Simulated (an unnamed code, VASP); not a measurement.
# AlTlCl3 in VASP and in the unnamed code

```
Al Tl Cl
1.0
     3.38632    1.95509    5.52984
    -3.38632    1.95509    5.52984
     0.00000   -3.91019    5.52984
Al Tl Cl
2 2 6
Direct
  0.50000 0.50000 0.50000
  0.00000 0.00000 0.00000
  0.75000 0.75000 0.75000
  0.25000 0.25000 0.25000
  0.80800 0.25000 0.69200
  0.69200 0.80800 0.25000
  0.25000 0.69200 0.80800
  0.19200 0.75000 0.30800
  0.30800 0.19200 0.75000
  0.75000 0.30800 0.19200
```

Alike in both runs: task single point; functional PBE; k mesh 4 × 4 × 4; occupations gaussian, width 0.1 eV; no spin polarisation.

|  | VASP | unnamed code |
| --- | --- | --- |
| version | VASP 6.6.1 | unnamed code |
| potentials or method | VASP PAW PBE potentials, release 64 (Al, Tl_d, Cl) | scalar-relativistic, plane waves, PAW |
| plane-wave cutoff (eV) | 520 | 420 |
| valence electrons in the cell | 74 | 74 |

|  | VASP | unnamed code | unnamed code less VASP |
| --- | --- | --- | --- |
| gap on the k mesh at the Fermi level (eV) | none | none | - |
| pressure (GPa) | 8.2 | 8.3 | +0.06 |
| traceless stress, the component that is largest in VASP (GPa) | -1.00 | -1.00 | -0.002 |
| rms of the force components (eV/Å) | 0.129 | 0.130 | +0.0005 |

Atom by atom the forces differ by 0.000 eV/Å (rms over components). A gap of «none» marks a metal or a gap that the smearing closes.

Neither program's run includes spin-orbit coupling.

Time and hardware:

|  | VASP | unnamed code |
| --- | --- | --- |
| wall time | not given | 13 s |
| run on | 1 core | 1 thread |
| processor | AMD EPYC 9R14 (Zen 4) | AMD EPYC (Zen 3) |
| launch command | `mpirun -np 1 vasp_std > vasp.out` | `dft run input.yaml --threads 1 --pin off --max-ram 2560MiB --backend cpu --events-out ev --progress --plain --runs-dir out` |

Each run was timed once on a shared host, so it is rough. A run may also have computed things that aren't shown. The unnamed code was a development build. These times show the scale of the cost.
